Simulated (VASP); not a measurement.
# As3Se (P-31m) in VASP: notebook, part 2 of 2

VASP 6.6.1. The steps go on from the part before.

## (3) Single point, PBE

This run uses another cell than the first one, of 23.78 Å³/atom.

File INCAR:

```
SYSTEM = As3Se
ALGO     = Normal         ! electronic algorithm
EDIFF    = 1E-6           ! SCF threshold, eV
ENCUT    = 500            ! plane-wave cutoff, eV
GGA      = PE             ! functional
GGA_COMPAT= .False.      
ISIF     = 2              ! what is computed and relaxed
ISMEAR   = 0              ! smearing method
LASPH    = .True.         ! aspherical terms in the spheres
LCHARG   = .True.         ! write CHGCAR
LELF     = .True.         ! ELF
LREAL    = .False.        ! projectors in reciprocal space
LVHAR    = .True.       
LWAVE    = .False.        ! write WAVECAR
NBANDS   = 31             ! bands
NELM     = 120            ! most SCF steps
PREC     = Accurate       ! precision mode
SIGMA    = 0.2            ! smearing width, eV
```

File KPOINTS:

```
k-points
0
Gamma
  3 3 3
  0 0 0
```

File POSCAR:

```
As3Se
1.0
    6.5216197576      0.0000000000      0.0000000000
   -3.2608098788      5.6478883839      0.0000000000
    0.0000000000      0.0000000000      5.1655627816
As Se
6 2
Direct
    0.3454978999      0.0000000000      0.6396924848
    0.0000000000      0.3454978999      0.6396924848
    0.0000000000      0.6545021001      0.3603075152
    0.6545021001      0.6545021001      0.6396924848
    0.6545021001      0.0000000000      0.3603075152
    0.3454978999      0.3454978999      0.3603075152
    0.6666666667      0.3333333333      0.0000000000
    0.3333333333      0.6666666667      0.0000000000
```

Potentials or basis: VASP PAW PBE potentials, release 64 (As, Se).

Command:

```bash
cat potpaw_PBE.64/As/POTCAR potpaw_PBE.64/Se/POTCAR > POTCAR
mpirun -np 1 vasp_std > vasp.out
```

OUTCAR:

```text
SYSTEM = As3Se
   EDIFF = 1E-6
   ENCUT = 500
   GGA = PE
   ISIF = 2
   ISMEAR = 0
   LASPH = .True.
   LREAL = .False.
   NELM = 120
   PREC = Accurate

 ion  position               nearest neighbor table
   1  0.345  0.000  0.640-   5 2.48   3 2.68   6 2.68   8 2.83   7 2.83
   2  0.000  0.345  0.640-   3 2.48   5 2.68   6 2.68   7 2.83   8 2.83
   3  0.000  0.655  0.360-   2 2.48   1 2.68   4 2.68   8 2.83   7 2.83
   4  0.655  0.655  0.640-   6 2.48   5 2.68   3 2.68   7 2.83   8 2.83
   5  0.655  0.000  0.360-   1 2.48   2 2.68   4 2.68   7 2.83   8 2.83
   6  0.345  0.345  0.360-   4 2.48   1 2.68   2 2.68   8 2.83   7 2.83
   7  0.667  0.333  0.000-   5 2.83   2 2.83   1 2.83   3 2.83   4 2.83   6 2.83
   8  0.333  0.667  0.000-   1 2.83   3 2.83   5 2.83   2 2.83   6 2.83   4 2.83

  LATTYP: Found a hexagonal cell.
 ALAT       =     6.5216197576
 C/A-ratio  =     0.7920674577

  Lattice vectors:

 A1 = (   6.5216197576,   0.0000000000,   0.0000000000)
 A2 = (  -3.2608098788,   5.6478883839,   0.0000000000)
 A3 = (   0.0000000000,   0.0000000000,   5.1655627816)

Analysis of symmetry for initial positions (statically):
[... 173 lines left out ...]

 k-point     1 :       0.0000    0.0000    0.0000
  band No.  band energies     occupation
      1     -10.7636      2.00000
      2      -8.7900      2.00000
      3      -7.6198      2.00000
      4      -7.1123      2.00000
      5      -7.1123      2.00000
      6      -6.1656      2.00000
[... 227 lines left out ...]
     30       7.7246      0.00000
     31       7.9149      0.00000

------------------------ aborting loop because EDIFF is reached ----------------------------------------

  FORCE on cell =-STRESS in cart. coord.  units (eV):
  Direction    XX          YY          ZZ          XY          YZ          ZX
  --------------------------------------------------------------------------------------
  -------------------------------------------------------------------------------------
  Total        0.2464006      0.2464006      0.2568622      0.0000000     -0.0000000      0.0000000
  in kB        2.0748807      2.0748807      2.1629756      0.0000000     -0.0000000      0.0000000
  external PRESSURE =       2.1042456 kB  Pullay stress =       0.0000000 kB

 VOLUME and BASIS-vectors are now :
 -----------------------------------------------------------------------------
  energy-cutoff  :      500.00
  volume of cell :      190.27
      direct lattice vectors                 reciprocal lattice vectors
     6.521619758  0.000000000  0.000000000     0.153336140  0.088528662  0.000000000
    -3.260809879  5.647888384  0.000000000     0.000000000  0.177057323  0.000000000
     0.000000000  0.000000000  5.165562782     0.000000000  0.000000000  0.193589749

 POSITION                                       TOTAL-FORCE (eV/Angst)
 -----------------------------------------------------------------------------------
      2.25321      0.00000      3.30437        -0.036511      0.000000      0.030012
     -1.12660      1.95133      3.30437         0.018256     -0.031620      0.030012
     -2.13421      3.69655      1.86119        -0.018256      0.031620     -0.030012
      2.13421      3.69655      3.30437         0.018256      0.031620      0.030012
      4.26841      0.00000      1.86119         0.036511     -0.000000     -0.030012
      1.12660      1.95133      1.86119        -0.018256     -0.031620     -0.030012
      3.26081      1.88263      0.00000         0.000000      0.000000      0.000000
     -0.00000      3.76526      0.00000         0.000000      0.000000     -0.000000
 -----------------------------------------------------------------------------------
    total drift:                               -0.000000      0.000000      0.000000

  FREE ENERGIE OF THE ION-ELECTRON SYSTEM (eV)
  ---------------------------------------------------
  free  energy   TOTEN  =       -34.3201970718 eV

  energy  without entropy=      -34.2843774502  energy(sigma->0) =      -34.30228726
```

OSZICAR:

```text
N       E                     dE             d eps       ncg     rms          rms(c)
DAV:   1     0.185684735588E+03    0.18568E+03   -0.16383E+04   434   0.110E+03
DAV:   2    -0.186762974620E+02   -0.20436E+03   -0.19776E+03   581   0.178E+02
DAV:   3    -0.341075219946E+02   -0.15431E+02   -0.15251E+02   548   0.518E+01
DAV:   4    -0.343531844958E+02   -0.24566E+00   -0.24379E+00   551   0.694E+00
DAV:   5    -0.343566409194E+02   -0.34564E-02   -0.34538E-02   558   0.825E-01    0.698E+00
DAV:   6    -0.343311983374E+02    0.25443E-01   -0.22791E-02   519   0.742E-01    0.420E+00
DAV:   7    -0.343185481073E+02    0.12650E-01   -0.46116E-02   511   0.101E+00    0.199E-01
DAV:   8    -0.343193553033E+02   -0.80720E-03   -0.18838E-03   556   0.202E-01    0.130E-01
DAV:   9    -0.343200835909E+02   -0.72829E-03   -0.11691E-03   504   0.151E-01    0.291E-02
DAV:  10    -0.343201459168E+02   -0.62326E-04   -0.98839E-05   557   0.444E-02    0.184E-02
DAV:  11    -0.343201900005E+02   -0.44084E-04   -0.69743E-05   504   0.352E-02    0.789E-03
DAV:  12    -0.343201951581E+02   -0.51576E-05   -0.39867E-06   566   0.812E-03    0.243E-03
DAV:  13    -0.343201969890E+02   -0.18309E-05   -0.24535E-06   464   0.602E-03    0.731E-04
DAV:  14    -0.343201970718E+02   -0.82840E-07   -0.92505E-08   383   0.156E-03
   1 F= -.34320197E+02 E0= -.34302287E+02  d E =-.358196E-01
```

Wall time 61 s (1 thread of Intel Xeon (Emerald Rapids), shared host); peak memory 0.3 GiB.

What came out:

```yaml
Free_energy: -34.3202 eV
Pressure: 0.2 GPa
Largest_force: 0.047 eV/Å
Band_gap_on_the_k_mesh: zero (bands 21 and 22 overlap by 1.35 eV)
```

Forces on the atoms (eV/Å):
```
As  -0.037  0.000  0.030
As   0.018 -0.032  0.030
As  -0.018  0.032 -0.030
As   0.018  0.032  0.030
As   0.037  0.000 -0.030
As  -0.018 -0.032 -0.030
Se   0.000  0.000  0.000
Se   0.000  0.000  0.000
```

Levels at points of the mesh, in eV from the Fermi level:
```
           k point  band 18  band 19  band 20  band 21  band 22  band 23  band 24  band 25
(0.00, 0.00, 0.00)    -2.17    -2.17    -1.96    -1.10    -1.10    -0.55     1.83     2.19
```

Caveat: the k points lie up to 0.41 Å⁻¹ apart, too coarse for converged energies and pressures of a metal.
